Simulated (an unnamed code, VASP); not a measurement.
## TaMo3: VASP beside the unnamed code

```xyz
8
Lattice="6.5101 0.0000 0.0000 -3.2550 5.6379 0.0000 0.0000 0.0000 5.0930" Properties=species:S:1:pos:R:3 pbc="T T T"
Ta    3.2550    1.8793    1.2732
Ta    0.0000    3.7586    3.8197
Mo    1.5976    0.9224    3.8197
Mo    4.9125    0.9224    3.8197
Mo    3.2550    3.7931    3.8197
Mo    1.6574    4.7155    1.2732
Mo   -1.6574    4.7155    1.2732
Mo    0.0000    1.8448    1.2732
```

Change from the starting cell: species swapped into the LuZr3 type (P6_3/mmc, No. 194).

Alike in both runs: task relaxation of cell and atoms; functional PBE; k mesh 3 × 3 × 4; occupations gaussian, width 0.1 eV; no spin polarisation.

|  | VASP | unnamed code |
| --- | --- | --- |
| version | VASP 6.6.1 | unnamed code |
| potentials or method | VASP PAW PBE potentials, release 64 (Ta_pv, Mo_sv), cutoff 600 eV | scalar-relativistic, plane waves, PAW |
| valence electrons in the cell | 106 | 110 |

|  | VASP | unnamed code | unnamed code less VASP |
| --- | --- | --- | --- |
| gap on the k mesh at the Fermi level, each at its own relaxed structure (eV) | none | none | - |
| relaxed volume (Å³/atom) | 16.76 | 16.72 | -0.041 |
| relaxed cell length with the largest relative difference (Å) | 5.565 | 5.558 | -0.0073 |

A gap of «none» marks a metal or a gap that the smearing closes. VASP's potentials hold 106 valence electrons a cell and the unnamed code's 110, so a difference there can come from the potentials and not from the codes.

The k mesh is coarse, so the values compare programs but aren't converged. Spin-orbit coupling is off throughout. Noted on VASP's run: the volume moved by over 15 %.

Run times:

|  | VASP | unnamed code |
| --- | --- | --- |
| wall time | not given | 85 s |
| run on | 1 core | 1 thread |
| processor | Intel Xeon Platinum 8488C (Sapphire Rapids) | Intel Xeon at 2.7 GHz |
| launch command | `mpirun -np 1 vasp_std > vasp.out` | `dft run input.yaml --threads 1 --pin off --max-ram 2560MiB --backend cpu --events-out ev --progress --plain --runs-dir out` |

Each time is that of a single run on a host shared with other jobs, which can slow it. The unnamed code's time covers its whole relaxation, of 9 steps. The unnamed code was a development build.
